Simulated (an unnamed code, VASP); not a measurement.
## One calculation of Sr2ZrTiO6, two programs

```
Sr O Ti Zr
1.0
     3.89142    0.00000    0.00000
     0.00000    3.89142    0.00000
     0.00000    0.00000   24.38608
Sr O Ti Zr
6 18 3 3
Direct
  0.00000 0.00000 0.00000
  0.00000 0.00000 0.15958
  0.00000 0.00000 0.31915
  0.00000 0.00000 0.48136
  0.00000 0.00000 0.65585
  0.00000 0.00000 0.83033
  0.50000 0.50000 0.00000
  0.00000 0.50000 0.07979
  0.50000 0.00000 0.07979
  0.50000 0.50000 0.15958
  0.00000 0.50000 0.23936
  0.50000 0.00000 0.23936
  0.50000 0.50000 0.31915
  0.00000 0.50000 0.39894
  0.50000 0.00000 0.39894
  0.50000 0.50000 0.48136
  0.00000 0.50000 0.56861
  0.50000 0.00000 0.56861
  0.50000 0.50000 0.65585
  0.00000 0.50000 0.74309
  0.50000 0.00000 0.74309
  0.50000 0.50000 0.83033
  0.00000 0.50000 0.91758
  0.50000 0.00000 0.91758
  0.50000 0.50000 0.07979
  0.50000 0.50000 0.23936
  0.50000 0.50000 0.39894
  0.50000 0.50000 0.56861
  0.50000 0.50000 0.74309
  0.50000 0.50000 0.91758
```

Alike in both runs: task single point; functional PBEsol; k mesh 6 × 6 × 1; occupations gaussian, width 0.03 eV; no spin polarisation.

|  | VASP | unnamed code |
| --- | --- | --- |
| version | VASP 6.6.1 | unnamed code |
| potentials or method | VASP PAW PBE potentials, release 64 (Sr_sv, O, Ti_sv, Zr_sv), cutoff 520 eV | scalar-relativistic, plane waves, PAW |
| valence electrons in the cell | 240 | 240 |

The unnamed code gave:

| Item | Value |
| --- | --- |
| gap on the k mesh at the Fermi level (eV) | 1.76 |
| least direct gap on the mesh (eV) | 1.79 |
| rms of the force components (eV/Å) | 0.249 |

Task: What did VASP give for the same quantities?

Result: gap on the k mesh at the Fermi level (eV): 1.73; least direct gap on the mesh (eV): 1.77; rms of the force components (eV/Å): 0.252.

VASP's potentials were made for PBE, not for PBEsol, and the unnamed code warns of the same on its side.

Cost of the runs:

|  | VASP | unnamed code |
| --- | --- | --- |
| wall time | not given | 10 s |
| run on | 1 core | 8 threads |
| processor | Intel Xeon 8259CL | Intel Xeon Platinum 8259CL (Skylake/Cascade Lake) |
| launch command | `mpirun -np 1 vasp_std > vasp.out` | `dft run input.yaml --threads 8 --pin off --max-ram 22528MiB --backend cpu --events-out ev --progress --plain --runs-dir out` |

Each run was timed once on a shared host, so it is rough. A time includes anything else that the run computed. The unnamed code was a development build.
